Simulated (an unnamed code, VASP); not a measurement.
## InAs in VASP and in the unnamed code

```xyz
2
Lattice="-0.0153 3.0546 3.0546 3.0546 -0.0153 3.0546 3.0393 3.0393 0.0000" Properties=species:S:1:pos:R:3 pbc="T T T"
In    0.0000    0.0000   -0.0051
As    1.5197    1.5197    1.5324
```

Change from the starting cell: shear_xy strain -1.0%.

Alike in both runs: task single point; functional r2SCAN; k mesh 8 × 8 × 8; occupations fermi-dirac, width 0.02 eV; no spin polarisation.

|  | VASP | unnamed code |
| --- | --- | --- |
| version | VASP 6.6.1 | unnamed code |
| potentials or method | VASP PAW PBE potentials, release 64 (In_d, As) | plane waves, PAW |
| plane-wave cutoff (eV) | 520 | 500 |
| valence electrons in the cell | 18 | 28 |

```csv
,VASP,unnamed code,unnamed code less VASP
pressure (GPa),0.0,0.0,0.00
"traceless stress, the component that is largest in VASP (GPa)",0.37,0.37,-0.002
```

VASP's potentials were made for PBE, not for r2SCAN. VASP's potentials hold 18 valence electrons a cell and the unnamed code's 28, so a difference there can come from the potentials and not from the codes.

Time and hardware:

- unnamed code: 26 s of wall time on 2 threads of an Arm Neoverse N1, started by `dft run input.yaml --threads 2 --pin off --max-ram 2211MiB --backend cpu --events-out ev --progress --plain --runs-dir out`.

Each time is that of a single run on a host shared with other jobs, which can slow it. A run may also have computed things that aren't shown. The unnamed code was a development build.
